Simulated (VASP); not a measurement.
# La (C2/c) in VASP: single point with LDA

Aim: the single point of La with LDA.

Program: VASP 6.6.1. These are calculated values, not measurements. Logs are shortened: lines on timing, memory, paths and dates and some standing lists are left out, and cuts for length are marked.

### 1 The cell of the first run

The typed cell holds 2 atoms: a = 4.503 Å, b = 4.503 Å, c = 4.524 Å, α = 99.25°, β = 99.25°, γ = 132.68°.

### 2 Single point, LDA

Contents of INCAR:

```
PREC = Accurate
ENCUT = 520
EDIFF = 1E-6
ISMEAR = -1
SIGMA = 0.1
LREAL = F
LASPH = T
NELM = 80
ALGO = Normal
ISIF = 2
LWAVE = F
LCHARG = T
LELF = T
LVHAR = T
NBANDS = 18
```

Contents of KPOINTS:

```
regular mesh
0
Gamma
  17 17 13
```

Contents of POSCAR:

```
La
1.0
   -2.9173700286      2.9159283734      1.8073289617
    2.9159283734     -2.9173700286      1.8073289617
    2.9319858921      2.9319858921     -1.8099693559
La
2
Direct
    0.0001551023      0.9998448977      0.0000000000
    0.7498448977      0.2501551023      0.5000000000
```

Potentials or basis: VASP PAW LDA potentials, release 64 (La).

Started as:

```bash
cat potpaw_LDA.64/La/POTCAR > POTCAR
mpirun -np 1 vasp_std > vasp.out
```

OUTCAR:

```text
PREC = Accurate
   ENCUT = 520
   EDIFF = 1E-6
   ISMEAR = -1
   LREAL = F
   LASPH = T
   NELM = 80
   ISIF = 2

 ion  position               nearest neighbor table
   1  0.000  1.000  0.000-   2 3.06   2 3.06   2 3.06   2 3.06
   2  0.750  0.250  0.500-   1 3.06   1 3.06   1 3.06   1 3.06

  Warning from LATTYP: Got some problem with cell dimensions!
  Tried to take original basis but could not verify dimensions!
  LATTYP: Found a base centered monoclinic cell.
 ALAT       =     3.6146584984
 B/A-ratio  =     2.2822431821
 C/A-ratio  =     1.2505459198
 COS(beta)  =    -0.3987239983

  Lattice vectors:

 A1 = (   2.9173700286,  -2.9159283734,  -1.8073289617)
 A2 = (  -2.9159283734,   2.9173700286,  -1.8073289617)
 A3 = (   2.9305442369,   2.9305442369,   1.8046885675)

Analysis of symmetry for initial positions (statically):
=====================================================================
 Subroutine PRICEL returns:
 Original cell was already a primitive cell.

 Routine SETGRP: Setting up the symmetry group for a
 base centered monoclinic supercell.

 Subroutine GETGRP returns: Found  4 space group operations
 (whereof  2 operations were pure point group operations)
 out of a pool of  4 trial point group operations.

The static configuration has the point symmetry C_2 .
 The point group associated with its full space group is C_2h.

Analysis of symmetry for dynamics (positions and initial velocities):
=====================================================================
 Subroutine PRICEL returns:
 Original cell was already a primitive cell.

 Routine SETGRP: Setting up the symmetry group for a
 base centered monoclinic supercell.

 Subroutine GETGRP returns: Found  4 space group operations
 (whereof  2 operations were pure point group operations)
 out of a pool of  4 trial point group operations.

The dynamic configuration has the point symmetry C_2 .
 The point group associated with its full space group is C_2h.

 Subroutine INISYM returns: Found  4 space group operations
 (whereof  2 operations are pure point group operations),
 and found     1 'primitive' translations

----------------------------------------------------------------------------------------

                                     Primitive cell

  volume of cell :      61.8068

  direct lattice vectors                    reciprocal lattice vectors
    -2.917370029  2.915928373  1.807328962    -0.000302761  0.171126837  0.276719482
     2.915928373 -2.917370029  1.807328962     0.171126837 -0.000302761  0.276719482
     2.931985892  2.931985892 -1.809969356     0.170574878  0.170574878  0.000136063

  length of vectors
     4.503345883  4.503345883  4.524275811     0.325358507  0.325358507  0.241229344

  position of ions in fractional coordinates (direct lattice)
     0.000155102  0.999844898  1.000000000
     0.749844898  0.250155102  0.500000000

  ion indices of the primitive-cell ions
   primitive index   ion index
                 1           1
                 2           2

----------------------------------------------------------------------------------------

 KPOINTS: regular mesh

Automatic generation of k-mesh.
 Grid dimensions read from file:
 generate k-points for:   17   17   13

 Generating k-lattice:

  Cartesian coordinates                     Fractional coordinates (reciprocal lattice)
    -0.000017809  0.010066285  0.016277617     0.058823529 -0.000000000  0.000000000
     0.010066285 -0.000017809  0.016277617    -0.000000000  0.058823529  0.000000000
     0.013121144  0.013121144  0.000010466    -0.000000000 -0.000000000  0.076923077

  Length of vectors
     0.019138736  0.019138736  0.018556103

  Shift w.r.t. Gamma in fractional coordinates (k-lattice)
     0.000000000  0.000000000  0.000000000

 Subroutine IBZKPT returns following result:
 ===========================================

 Found    999 irreducible k-points:

 Following reciprocal coordinates:
            Coordinates               Weight
  0.000000  0.000000  0.000000      1.000000
  0.058824 -0.000000  0.000000      4.000000
  0.117647  0.000000  0.000000      4.000000
  0.176471  0.000000 -0.000000      4.000000
  0.235294  0.000000  0.000000      4.000000
  0.294118 -0.000000  0.000000      4.000000
[... 16 lines left out ...]
 -0.176471  0.058824  0.000000      4.000000
 -0.117647  0.058824  0.000000      4.000000
 [... further k-points ...]
   k-points           NKPTS =    999   k-points in BZ     NKDIM =    999   number of bands    NBANDS=     18
   number of dos      NEDOS =    301   number of ions     NIONS =      2
   total plane-waves  NPLWV =  46656
   dimension x,y,z NGX =    36 NGY =   36 NGZ =   36
   dimension x,y,z NGXF=    72 NGYF=   72 NGZF=   72
   ions per type =               2
   NGX,Y,Z   is equivalent  to a cutoff of  13.29, 13.29, 13.23 a.u.
   NGXF,Y,Z  is equivalent  to a cutoff of  26.58, 26.58, 26.46 a.u.
 SYSTEM =  unknown system
   PREC   = accura    normal or accurate (medium, high low for compatibility)
   ISTART =      0    job   : 0-new  1-cont  2-samecut
   ICHARG =      2    charge: 1-file 2-atom 10-const
   ISPIN  =      1    spin polarized calculation?
   LNONCOLLINEAR =      F non collinear calculations
   LSORBIT =      F    spin-orbit coupling
   LASPH  =      T    aspherical Exc in radial PAW
   ENCUT  =  520.0 eV  38.22 Ry    6.18 a.u.   8.37  8.37  8.41*2*pi/ulx,y,z
   NELM   =     80;   NELMIN=  2; NELMDL= -5     # of ELM steps
   EDIFF  = 0.1E-05   stopping-criterion for ELM
   LREAL  =      F    real-space projection
   EDIFFG = 0.1E-04   stopping-criterion for IOM
   NSW    =      0    number of steps for IOM
   IBRION =     -1    ionic relax: 0-MD 1-quasi-New 2-CG
   NFREE  =      0    steps in history (QN), initial steepest desc. (CG)
   ISIF   =      2    stress and relaxation
   ISYM   =      2    0-nonsym 1-usesym 2-fastsym
   POTIM  = 0.5000    time-step for ionic-motion
   TEBEG  =    0.0;   TEEND  =   0.0 temperature during run
   PSTRESS=    0.0 pullay stress
   NELECT =      22.0000    total number of electrons
   NUPDOWN=      -1.0000    fix difference up-down
   EMIN   =  10.00;   EMAX   =-10.00  energy-range for DOS
   EFERMI =   0.00;   METHOD = LEGACY
   ISMEAR =    -1;   SIGMA  =   0.10  broadening in eV -4-tet -1-fermi 0-gaus
   EFERMI_NEDOS =   21; number of points for ismear=-14 and -15
   IALGO  =     38    algorithm
   IMIX   =      4    mixing-type and parameters
     AMIX     =   0.40;   BMIX     =  1.00
     AMIX_MAG =   1.60;   BMIX_MAG =  1.00
  volume/ion in A,a.u.               =      30.90       208.55
  Fermi-wavevector in a.u.,A,eV,Ry     =   1.160211  2.192481 18.314658  1.346089
  Thomas-Fermi vector in A             =   2.296796
   LORBIT       =      0    0 simple, 1 ext, 2 COOP (PROOUT), +10 PAW based schemes
   GGA     = CA    functional components
   LHFCALC =     F    Hartree Fock is set to
   AEXX    =    0.0000 exact exchange contribution
   IVDW    =     0    specifies the selected vdW correction
   LEPSILON=     F    determine dielectric tensor
   LRPA    =     F    only Hartree local field effects (RPA)
 non-spin polarized calculation
  energy-cutoff  :      520.00
  volume of cell :       61.81
 maximum number of plane-waves:      1690
 NGX is ok and might be reduce to    36

 number of electron      22.0000000 magnetization

 Free energy of the ion-electron system (eV)
  ---------------------------------------------------
  ext. energy  EPLUGINS =         0.00000000
  ---------------------------------------------------
  free energy    TOTEN  =       -10.80902182 eV

  energy without entropy =      -10.71269047  energy(sigma->0) =      -10.76085615

 E-fermi :   9.3848     XC(G=0): -10.4913

 val. band max:        9.3843746949   @ k =  -0.1765  -0.2353   0.4615
 cond. band min:       9.3864860732   @ k =   0.1765   0.1765   0.0769
 fundamental gap:      0.0021113783
 Fermi energy:         9.3847912806

 k-point     1 :       0.0000    0.0000    0.0000
  band No.  band energies     occupation
      1     -23.5113      2.00000
      2     -22.4008      2.00000
      3      -8.1357      2.00000
      4      -8.1115      2.00000
      5      -6.1990      2.00000
      6      -6.1210      2.00000
[... 10 lines left out ...]
     17      10.5855      0.00001
     18      11.6926      0.00000

 k-point     2 :       0.0588   -0.0000    0.0000
  band No.  band energies     occupation
      1     -23.5005      2.00000
      2     -22.4058      2.00000
      3      -8.1297      2.00000
      4      -8.0949      2.00000
      5      -6.2418      2.00000
      6      -6.1650      2.00000
[... 10 lines left out ...]
     17      10.8923      0.00000
     18      11.6521      0.00000

 k-point     3 :       0.1176    0.0000    0.0000
  band No.  band energies     occupation
      1     -23.4690      2.00000
      2     -22.4208      2.00000
      3      -8.1306      2.00000
      4      -8.0308      2.00000
      5      -6.3681      2.00000
      6      -6.2836      2.00000
[... 10 lines left out ...]
     17      11.1412      0.00000
     18      11.5805      0.00000

 k-point     4 :       0.1765    0.0000   -0.0000
  band No.  band energies     occupation
      1     -23.4193      2.00000
      2     -22.4450      2.00000
      3      -8.1359      2.00000
      4      -7.9343      2.00000
      5      -6.5750      2.00000
      6      -6.4304      2.00000
[... 375 lines left out ...]
      4      -7.8211      2.00000
      5      -6.6714      2.00000
      6      -6.3980      2.00000
[... 10 lines left out ...]
     17      11.3411      0.00000
     18      11.5121      0.00000

 k-point    23 :      -0.1765    0.0588    0.0000
  band No.  band energies     occupation
      1     -23.4438      2.00000
      2     -22.4496      2.00000
      3      -8.1364      2.00000
      4      -7.9427      2.00000
      5      -6.4421      2.00000
      6      -6.2669      2.00000
[... 10 lines left out ...]
     17      11.1596      0.00000
     18      11.5676      0.00000

 k-point    24 :      -0.1176    0.0588    0.0000
  band No.  band energies     occupation
      1     -23.4832      2.00000
      2     -22.4259      2.00000
      3      -8.1239      2.00000
      4      -8.0434      2.00000
      5      -6.2886      2.00000
      6      -6.1569      2.00000
[... 10 lines left out ...]
     17      10.9323      0.00000
     18      11.6457      0.00000

 [... further k-points ...]
[... 5 lines left out ...]
  --------------------------------------------------------------------------------------
  -------------------------------------------------------------------------------------
  Total       -0.0724312     -0.0724312     -0.0041033     -0.0197191      0.0068212      0.0068212
  in kB       -1.8775851     -1.8775851     -0.1063679     -0.5111662      0.1768221      0.1768225
  external PRESSURE =      -1.2871794 kB  Pullay stress =       0.0000000 kB

 VOLUME and BASIS-vectors are now :
 -----------------------------------------------------------------------------
  energy-cutoff  :      520.00
  volume of cell :       61.81
      direct lattice vectors                 reciprocal lattice vectors
    -2.917370029  2.915928373  1.807328962    -0.000302761  0.171126837  0.276719482
     2.915928373 -2.917370029  1.807328962     0.171126837 -0.000302761  0.276719482
     2.931985892  2.931985892 -1.809969356     0.170574878  0.170574878  0.000136063

 POSITION                                       TOTAL-FORCE (eV/Angst)
 -----------------------------------------------------------------------------------
      2.91502     -2.91647      1.80733         0.004446     -0.004446     -0.000000
      0.00785      2.92269      0.90234        -0.004446      0.004446      0.000000
 -----------------------------------------------------------------------------------
    total drift:                                0.000000      0.000000     -0.000000

  FREE ENERGIE OF THE ION-ELECTRON SYSTEM (eV)
  ---------------------------------------------------
  free  energy   TOTEN  =       -10.8090218185 eV

  energy  without entropy=      -10.7126904723  energy(sigma->0) =      -10.76085615
```

Run time: 35 min. Hardware: 1 thread of Oxide Virtual Turin-like, shared host; peak memory 1.1 GiB.

What came out:

| Property | Result |
| --- | --- |
| Free energy | -10.8090 eV |
| Pressure | -0.1 GPa |
| Largest force | 0.006 eV/Å |
| Band gap on the k mesh | zero (bands 11 and 12 overlap by 1.45 eV) |

Forces in eV/Å, atoms in the order of the input:
```
La   0.004 -0.004  0.000
La  -0.004  0.004  0.000
```

Caveat: spin-orbit coupling is left out, which moves the levels of the heavy elements.
